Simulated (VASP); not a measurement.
The system is HBr.

```xyz
4
Lattice="3.0600 -2.7200 0.0000 3.0600 2.7200 0.0000 0.0000 0.0000 5.6140" Properties=species:S:1:pos:R:3 pbc="T T T"
H     3.0600   -2.3120    1.0049
H     3.0600    2.3120    3.8119
Br    3.0600   -1.3600    0.0000
Br    3.0600    1.3600    2.8070
```

Base run:

- Program: VASP 6.6.1
- Functional: PBEsol
- Potentials or basis: VASP PAW PBE potentials, release 64 (H, Br)
- Cutoff: 500 eV
- k mesh: 4 × 4 × 4
- Occupations: gaussian, width 0.01 eV
- Spin: no spin polarisation

Its results: band gap on the k mesh 4.62 eV; pressure 2.7 GPa; largest force 1.829 eV/Å.

Q: The run is repeated on the same cell with these changes: functional from PBEsol to r2SCAN; cutoff from 500 eV to 550 eV. What comes out?

A: Band gap on the k mesh 5.40 eV; pressure 2.4 GPa; largest force 1.443 eV/Å.

Caveats: the PAW data sets were made with another functional, which shifts forces and pressure a little; this functional lacks dispersion, which holds the molecules together, so the pressure and a relaxed volume are unreliable (at least some runs).

Wall times with 4 atoms in the input: PBEsol single point, 27 s; r2SCAN single point, 1.7 min. They ran on one MPI rank of Intel Xeon Platinum 8259CL (Skylake/Cascade Lake). Launch command: `mpirun -np 1 vasp_std > vasp.out`. Each time covers all that its run computed. The hosts were shared with other jobs, which can slow a run.
